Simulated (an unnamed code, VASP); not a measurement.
## B3C2 in VASP and in the unnamed code

```xyz
5
Lattice="2.7286 0.0000 0.0000 -1.3643 2.3630 0.0000 0.0000 0.0000 7.0805" Properties=species:S:1:pos:R:3 pbc="T T T"
B     1.3643    0.7877    5.4324
B     1.3643    0.7877    1.6481
B     1.3643    0.7877    0.0000
C     0.0000    1.5754    5.4453
C     0.0000    1.5754    1.6352
```

Alike in both runs: task relaxation of cell and atoms; functional PBE; k mesh 18 × 18 × 6; occupations gaussian, width 0.1 eV; no spin polarisation.

|  | VASP | unnamed code |
| --- | --- | --- |
| version | VASP 6.6.1 | unnamed code |
| potentials or method | VASP PAW PBE potentials, release 64 (B_h, C_h) | scalar-relativistic, plane waves, PAW |
| plane-wave cutoff (eV) | 1300 | 420 |
| valence electrons in the cell | 17 | 17 |

VASP gave:

- gap on the k mesh at the Fermi level, each at its own relaxed structure (eV): none
- relaxed volume (Å³/atom): 9.12
- relaxed length of the cell vector where the two differ most in proportion (Å): 7.081

Question: Which values does the unnamed code return?

Answer: gap on the k mesh at the Fermi level, each at its own relaxed structure (eV): none; relaxed volume (Å³/atom): 9.57; relaxed length of the cell vector where the two differ most in proportion (Å): 7.426.

A gap of «none» marks a metal or a gap that the smearing closes.

Cost of the runs:

|  | VASP | unnamed code |
| --- | --- | --- |
| wall time | not given | 271 s |
| run on | 1 core | 1 thread |
| processor | Intel Xeon 6975P-C (Granite Rapids) | Intel Xeon at 2.5 GHz (Skylake/Cascade Lake) |
| launch command | `mpirun -np 1 vasp_std > vasp.out` | `dft run input.yaml --threads 1 --pin off --max-ram 2560MiB --backend cpu --events-out ev --progress --plain --runs-dir out` |

Each run was timed once on a shared host, so it is rough. The unnamed code's time covers its whole relaxation, of 12 steps. The unnamed code was a development build. These times show the scale of the cost.
